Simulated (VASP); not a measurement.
Ca, 1 atom in the cell. It takes space group I4/mmm (No. 139, tetragonal). Conventional cell: a = 3.888 Å, b = 3.888 Å, c = 5.773 Å, α = 90.00°, β = 90.00°, γ = 90.00°. Ca (site symmetry 4/mmm) has 12 Ca at 3.89 to 3.99 Å within 5.1 Å.  This cell differs from its parent crystal: ratio of the length along z to the lengths across it x 1.05, volume and fractional coordinates fixed.

* Program: VASP 6.6.1
* Task: single point
* Functional: LDA
* Potentials or basis: VASP PAW LDA potentials, release 64 (Ca_sv)
* Cutoff: 520 eV
* k mesh: 16 × 16 × 16
* Occupations: gaussian, width 0.15 eV
* Spin: no spin polarisation
* Dipole correction: no
* Further INCAR settings: ALGO = Fast; EDIFF = 1e-06; NBANDS = 11

Potentials or basis: VASP PAW LDA potentials, release 64 (Ca_sv).

Run with:

```console
$ cat potpaw_LDA.64/Ca_sv/POTCAR > POTCAR
$ mpirun -np 1 vasp_std > vasp.out
```

Hardware: 1 thread of AMD EPYC 7R43 64-Core Processor (Zen 3), on a shared host.

**Question.** How long does it take, and how much memory?

**Answer.** It took 3.1 min on 1 thread of AMD EPYC 7R43 64-Core Processor (Zen 3), on a shared host, peak memory 0.24 GiB. Counts: scf iterations 12, k points 349.
